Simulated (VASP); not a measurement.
# BiAs4Se (P4/mmm) in VASP: further runs, part 2 of 2

VASP 6.6.1. The steps go on from the part before.

## (3) Single point, PBE

This run uses another cell than the first one, of 24.37 Å³/atom.

Contents of INCAR:

```
PREC     = Accurate       # precision mode
ENCUT    = 520            # plane-wave cutoff, eV
EDIFF    = 1E-7           # SCF threshold, eV
ISMEAR   = 0              # smearing method
SIGMA    = 0.1            # smearing width, eV
LREAL    = False          # projectors in reciprocal space
LASPH    = True           # aspherical terms in the spheres
NELM     = 60             # most SCF steps
ALGO     = Fast           # electronic algorithm
ISIF     = 2              # what is computed and relaxed
LWAVE    = False          # write WAVECAR
LCHARG   = False          # write CHGCAR
GGA      = PE             # functional
NBANDS   = 30             # bands
```

Contents of KPOINTS:

```
Automatic mesh
0
Gamma
  10 10 4
```

Contents of POSCAR:

```
BiAs4Se
1.0
    3.8772138971      0.0000000000      0.0000000000
    0.0000000000      3.8772138971      0.0000000000
    0.0000000000      0.0000000000      9.7261651291
Bi As Se
1 4 1
Direct
    0.5000000000      0.5000000000      0.5000000000
    0.5000000000      0.0000000000      0.7634502363
    0.0000000000      0.5000000000      0.2365497637
    0.5000000000      0.0000000000      0.2365497637
    0.0000000000      0.5000000000      0.7634502363
    0.0000000000      0.0000000000      0.0000000000
```

Potentials or basis: VASP PAW PBE potentials, release 64 (Bi_d, As, Se).

Command:

```console
cat potpaw_PBE.64/Bi_d/POTCAR potpaw_PBE.64/As/POTCAR potpaw_PBE.64/Se/POTCAR > POTCAR
mpirun -np 1 vasp_std > vasp.out
```

OUTCAR:

```text
PREC = Accurate
   ENCUT = 520
   EDIFF = 1E-7
   ISMEAR = 0
   LREAL = False
   LASPH = True
   NELM = 60
   ISIF = 2
   GGA = PE

 ion  position               nearest neighbor table
   1  0.500  0.500  0.500-   2 3.21   3 3.21   4 3.21   5 3.21   2 3.21   4 3.21   3 3.21   5 3.21

   2  0.500  0.000  0.763-   5 2.74   5 2.74   5 2.74   5 2.74   1 3.21   1 3.21
   3  0.000  0.500  0.237-   4 2.74   4 2.74   4 2.74   4 2.74   1 3.21   1 3.21
   4  0.500  0.000  0.237-   3 2.74   3 2.74   3 2.74   3 2.74   1 3.21   1 3.21
   5  0.000  0.500  0.763-   2 2.74   2 2.74   2 2.74   2 2.74   1 3.21   1 3.21
   6  0.000  0.000  0.000-

  LATTYP: Found a simple tetragonal cell.
 ALAT       =     3.8772138971
 C/A-ratio  =     2.5085448952

  Lattice vectors:

 A1 = (   3.8772138971,   0.0000000000,   0.0000000000)
 A2 = (   0.0000000000,   3.8772138971,   0.0000000000)
 A3 = (   0.0000000000,   0.0000000000,   9.7261651291)

Analysis of symmetry for initial positions (statically):
=====================================================================
 Subroutine PRICEL returns:
 Original cell was already a primitive cell.

 Routine SETGRP: Setting up the symmetry group for a
 simple tetragonal supercell.

 Subroutine GETGRP returns: Found 16 space group operations
 (whereof 16 operations were pure point group operations)
 out of a pool of 16 trial point group operations.

The static configuration has the point symmetry D_4h.

Analysis of symmetry for dynamics (positions and initial velocities):
=====================================================================
 Subroutine PRICEL returns:
 Original cell was already a primitive cell.

 Routine SETGRP: Setting up the symmetry group for a
 simple tetragonal supercell.

 Subroutine GETGRP returns: Found 16 space group operations
 (whereof 16 operations were pure point group operations)
 out of a pool of 16 trial point group operations.

The dynamic configuration has the point symmetry D_4h.

 Subroutine INISYM returns: Found 16 space group operations
 (whereof 16 operations are pure point group operations),
 and found     1 'primitive' translations

----------------------------------------------------------------------------------------

                                     Primitive cell

  volume of cell :     146.2114

  direct lattice vectors                    reciprocal lattice vectors
     3.877213897  0.000000000  0.000000000     0.257917161  0.000000000  0.000000000
     0.000000000  3.877213897  0.000000000     0.000000000  0.257917161  0.000000000
     0.000000000  0.000000000  9.726165129     0.000000000  0.000000000  0.102815445

  length of vectors
     3.877213897  3.877213897  9.726165129     0.257917161  0.257917161  0.102815445

  position of ions in fractional coordinates (direct lattice)
     0.500000000  0.500000000  0.500000000
     0.500000000  0.000000000  0.763450236
     0.000000000  0.500000000  0.236549764
     0.500000000  0.000000000  0.236549764
     0.000000000  0.500000000  0.763450236
[... 34 lines left out ...]

 Found     63 irreducible k-points:

 Following reciprocal coordinates:
            Coordinates               Weight
  0.000000  0.000000  0.000000      1.000000
  0.100000  0.000000  0.000000      4.000000
  0.200000  0.000000  0.000000      4.000000
  0.300000  0.000000  0.000000      4.000000
  0.400000  0.000000  0.000000      4.000000
  0.500000  0.000000  0.000000      2.000000
[... 16 lines left out ...]
  0.100000  0.000000  0.250000      8.000000
  0.200000  0.000000  0.250000      8.000000
 [... further k-points ...]
   k-points           NKPTS =     63   k-points in BZ     NKDIM =     63   number of bands    NBANDS=     30
   number of dos      NEDOS =    301   number of ions     NIONS =      6
   total plane-waves  NPLWV =  64800
   dimension x,y,z NGX =    30 NGY =   30 NGZ =   72
   dimension x,y,z NGXF=    60 NGYF=   60 NGZF=  144
   ions per type =               1   4   1
   NGX,Y,Z   is equivalent  to a cutoff of  12.86, 12.86, 12.31 a.u.
   NGXF,Y,Z  is equivalent  to a cutoff of  25.73, 25.73, 24.61 a.u.
 SYSTEM =  unknown system
   PREC   = accura    normal or accurate (medium, high low for compatibility)
   ISTART =      0    job   : 0-new  1-cont  2-samecut
   ICHARG =      2    charge: 1-file 2-atom 10-const
   ISPIN  =      1    spin polarized calculation?
   LNONCOLLINEAR =      F non collinear calculations
   LSORBIT =      F    spin-orbit coupling
   LASPH  =      T    aspherical Exc in radial PAW
   ENCUT  =  520.0 eV  38.22 Ry    6.18 a.u.   7.21  7.21 18.08*2*pi/ulx,y,z
   NELM   =     60;   NELMIN=  2; NELMDL= -5     # of ELM steps
   EDIFF  = 0.1E-06   stopping-criterion for ELM
   LREAL  =      F    real-space projection
   EDIFFG = 0.1E-05   stopping-criterion for IOM
   NSW    =      0    number of steps for IOM
   IBRION =     -1    ionic relax: 0-MD 1-quasi-New 2-CG
   NFREE  =      0    steps in history (QN), initial steepest desc. (CG)
   ISIF   =      2    stress and relaxation
   ISYM   =      2    0-nonsym 1-usesym 2-fastsym
   POTIM  = 0.5000    time-step for ionic-motion
   TEBEG  =    0.0;   TEEND  =   0.0 temperature during run
   PSTRESS=    0.0 pullay stress
   NELECT =      41.0000    total number of electrons
   NUPDOWN=      -1.0000    fix difference up-down
   EMIN   =  10.00;   EMAX   =-10.00  energy-range for DOS
   EFERMI =   0.00;   METHOD = LEGACY
   ISMEAR =     0;   SIGMA  =   0.10  broadening in eV -4-tet -1-fermi 0-gaus
   EFERMI_NEDOS =   21; number of points for ismear=-14 and -15
   IALGO  =     68    algorithm
   IMIX   =      4    mixing-type and parameters
     AMIX     =   0.40;   BMIX     =  1.00
     AMIX_MAG =   1.60;   BMIX_MAG =  1.00
  volume/ion in A,a.u.               =      24.37       164.45
  Fermi-wavevector in a.u.,A,eV,Ry     =   1.071542  2.024920 15.622230  1.148202
  Thomas-Fermi vector in A             =   2.207285
   LORBIT       =      0    0 simple, 1 ext, 2 COOP (PROOUT), +10 PAW based schemes
   GGA     = PE    functional components
   LHFCALC =     F    Hartree Fock is set to
   AEXX    =    0.0000 exact exchange contribution
   IVDW    =     0    specifies the selected vdW correction
   LEPSILON=     F    determine dielectric tensor
   LRPA    =     F    only Hartree local field effects (RPA)
 non-spin polarized calculation
 RMM-DIIS sequential band-by-band and
 Gauss-broadening in eV      SIGMA  =   0.10
  energy-cutoff  :      520.00
  volume of cell :      146.21
 maximum number of plane-waves:      4000
 NGX is ok and might be reduce to    30

 number of electron      40.9999999 magnetization

 Free energy of the ion-electron system (eV)
  ---------------------------------------------------
  ext. energy  EPLUGINS =         0.00000000
  ---------------------------------------------------
  free energy    TOTEN  =       -24.07380317 eV

  energy without entropy =      -24.05687102  energy(sigma->0) =      -24.06533710

 E-fermi :   5.1381     XC(G=0):  -9.7973

 val. band max:        5.1292468002   @ k =   0.3000   0.1000   0.5000
 cond. band min:       5.1635161646   @ k =   0.3000   0.2000   0.2500
 fundamental gap:      0.0342693644
 Fermi energy:         5.1380683243

 k-point     1 :       0.0000    0.0000    0.0000
  band No.  band energies     occupation
      1     -17.9189      2.00000
      2     -17.9108      2.00000
      3     -17.8867      2.00000
      4     -17.8867      2.00000
      5     -17.8596      2.00000
      6      -9.4143      2.00000
[... 781 lines left out ...]
     29       8.6752      0.00000
     30       9.8959      0.00000

 [... further k-points ...]

------------------------ aborting loop because EDIFF is reached ----------------------------------------

  FORCE on cell =-STRESS in cart. coord.  units (eV):
  Direction    XX          YY          ZZ          XY          YZ          ZX
  --------------------------------------------------------------------------------------
  -------------------------------------------------------------------------------------
  Total        0.0784565      0.0784565     -0.0035059      0.0000000     -0.0000000      0.0000000
  in kB        0.8597226      0.8597226     -0.0384171      0.0000000     -0.0000000      0.0000000
  external PRESSURE =       0.5603427 kB  Pullay stress =       0.0000000 kB

 VOLUME and BASIS-vectors are now :
 -----------------------------------------------------------------------------
  energy-cutoff  :      520.00
  volume of cell :      146.21
      direct lattice vectors                 reciprocal lattice vectors
     3.877213897  0.000000000  0.000000000     0.257917161  0.000000000  0.000000000
     0.000000000  3.877213897  0.000000000     0.000000000  0.257917161  0.000000000
     0.000000000  0.000000000  9.726165129     0.000000000  0.000000000  0.102815445

 POSITION                                       TOTAL-FORCE (eV/Angst)
 -----------------------------------------------------------------------------------
      1.93861      1.93861      4.86308         0.000000      0.000000     -0.000000
      1.93861      0.00000      7.42544        -0.000000      0.000000      0.005563
      0.00000      1.93861      2.30072        -0.000000      0.000000     -0.005563
      1.93861      0.00000      2.30072         0.000000      0.000000     -0.005563
      0.00000      1.93861      7.42544         0.000000     -0.000000      0.005563
      0.00000      0.00000      0.00000         0.000000      0.000000     -0.000000
 -----------------------------------------------------------------------------------
    total drift:                                0.000000      0.000000      0.000000

  FREE ENERGIE OF THE ION-ELECTRON SYSTEM (eV)
  ---------------------------------------------------
  free  energy   TOTEN  =       -24.0738031717 eV

  energy  without entropy=      -24.0568710193  energy(sigma->0) =      -24.06533710
```

It took 7.7 min on 1 thread of Oxide Virtual Turin-like, shared host; peak memory 0.38 GiB.

Results:

```
Free energy            : -24.0738 eV
Pressure               : 0.1 GPa
Largest force          : 0.006 eV/Å
Band gap on the k mesh : zero (an odd number of electrons rules out a gap without spin polarisation)
```

Forces in eV/Å, atoms in the order of the input:
```
Bi   0.000  0.000  0.000
As   0.000  0.000  0.006
As   0.000  0.000 -0.006
As   0.000  0.000 -0.006
As   0.000  0.000  0.006
Se   0.000  0.000  0.000
```

Caveat: spin-orbit coupling is left out, which moves the levels of the heavy elements; an odd number of electrons without spin polarisation forces a metal; a magnetic or distorted state may lie lower.

## (4) Relaxation of cell and atoms, PBE

This run uses another cell than the first one, of 24.30 Å³/atom.

Contents of INCAR:

```
  PREC = Accurate
  ENCUT = 600
  EDIFF = 1E-6
  ISMEAR = 0
  SIGMA = 0.1
  LREAL = False
  LASPH = True
  NELM = 100
  ALGO = Fast
  ISIF = 3
  LWAVE = False
  LCHARG = False
  GGA = PE
  IBRION = 2
  NSW = 100
  EDIFFG = -0.01
```

KPOINTS is that of step 3.

Contents of POSCAR:

```
BiAs4Se
1.0
    3.9252204196      0.0000000000      0.0000000000
    0.0000000000      3.9252204196      0.0000000000
    0.0000000000      0.0000000000      9.4615418138
Bi As Se
1 4 1
Direct
    0.5000000000      0.5000000000      0.5000000000
    0.5000000000      0.0000000000      0.7615750804
    0.0000000000      0.5000000000      0.2384249196
    0.5000000000      0.0000000000      0.2384249196
    0.0000000000      0.5000000000      0.7615750804
    0.0000000000      0.0000000000      0.0000000000
```

Command:

```console
cat potpaw_PBE.64/Bi_d/POTCAR potpaw_PBE.64/As/POTCAR potpaw_PBE.64/Se/POTCAR > POTCAR
mpirun -np 1 vasp_std > vasp.out
```

Run time: 38 min. Hardware: 1 thread of Oxide Virtual Turin-like, shared host; peak memory 0.47 GiB.

Results (log left out):

* Free energy: -24.0739 eV
* Relaxed volume: 24.40 Å³/atom
* Relaxed cell: a = 3.883 Å, b = 3.883 Å, c = 9.709 Å, α = 90.00°, β = 90.00°, γ = 90.00°
* Space group after relaxing (to 0.1 Å): P4/mmm (No. 123)
* Energy gained by relaxing: 2.9 meV/atom
* Ionic steps: 8
* Pressure after relaxing: 0.0 GPa
* Largest force after relaxing: 0.009 eV/Å
* Band gap on the k mesh: zero (an odd number of electrons rules out a gap without spin polarisation)

Forces on the atoms (eV/Å):
```
Bi   0.000  0.000  0.000
As   0.000  0.000  0.009
As   0.000  0.000 -0.009
As   0.000  0.000 -0.009
As   0.000  0.000  0.009
Se   0.000  0.000  0.000
```

Step by step:
| step | energy change (eV) | largest force (eV/Å) | pressure (GPa) | volume (Å³) |
| --- | --- | --- | --- | --- |
| 1 | 0.0000 | 0.0429 | 0.44 | 145.78 |
| 2 | -0.0082 | 0.0360 | -0.22 | 147.17 |
| 3 | -0.0092 | 0.0331 | -0.54 | 147.87 |
| 4 | -0.0151 | 0.0330 | -0.25 | 147.09 |
| 5 | -0.0167 | 0.0332 | -0.05 | 146.53 |
| 6 | -0.0167 | 0.0333 | 0.00 | 146.40 |
| 7 | -0.0170 | 0.0270 | 0.00 | 146.40 |
| 8 | -0.0174 | 0.0089 | 0.01 | 146.37 |

Final structure:
```
Bi As Se
1.0
     3.88286    0.00000    0.00000
     0.00000    3.88286    0.00000
     0.00000    0.00000    9.70858
Bi As Se
1 4 1
Cartesian
  1.9414 1.9414 4.8543
  1.9414 0.0000 7.4101
  0.0000 1.9414 2.2984
  1.9414 3.8829 2.2984
  3.8829 1.9414 7.4101
  0.0000 0.0000 0.0000
```

Levels at points of the mesh, in eV from the Fermi level:
```
           k point  band 17  band 18  band 19  band 20  band 21  band 22  band 23  band 24
(0.00, 0.00, 0.00)    -1.58    -0.70    -0.70    -0.25     0.72     1.54     1.82     1.82
(0.50, 0.00, 0.00)    -1.20    -0.79    -0.72    -0.35    -0.21    -0.08    -0.07     0.81
(0.50, 0.50, 0.00)    -4.22    -1.41    -1.41    -1.08    -1.08    -0.69     0.68     3.21
(0.00, 0.00, 0.50)    -3.45    -0.44    -0.44     0.88     0.95     1.24     1.45     1.45
(0.50, 0.00, 0.50)    -1.15    -0.99    -0.84    -0.81    -0.78     0.15     0.17     0.25
(0.50, 0.50, 0.50)    -3.61    -3.17    -3.17    -0.85     0.38     1.47     1.47     1.64
```

Caveat: spin-orbit coupling is left out, which moves the levels of the heavy elements; an odd number of electrons without spin polarisation forces a metal; a magnetic or distorted state may lie lower.

## (5) The runs side by side

```csv
task,cell,k mesh,cutoff (eV),gap on the mesh (eV),pressure (GPa),largest force (eV/Å)
single point,"a = 4.457, b = 4.457, c = 6.452 Å, 6 atoms, atomic positions A",4 × 4 × 4,520,none,20.3,1.66
single point,"a = 3.877, b = 3.877, c = 9.726 Å, 6 atoms, atomic positions B",10 × 10 × 4,520,none,0.1,0.01
relaxation of cell and atoms,"relaxed from a = 3.925, b = 3.925, c = 9.462 Å, 6 atoms, atomic positions C",10 × 10 × 4,600,none,0.0,0.01
```

Alike in all rows: level PBE; potentials or basis VASP PAW PBE potentials, release 64 (Bi_d, As, Se); no spin polarisation; smearing gaussian 0.1 eV.

Caveats: spin-orbit coupling is left out, which moves the levels of the heavy elements; an odd number of electrons without spin polarisation forces a metal; a magnetic or distorted state may lie lower; the cell stands under pressure (at least some runs).

Absolute energies hang on the potentials; compare differences alone.

The gap in the log of VASP goes by the Fermi energy; the results here count the filled bands.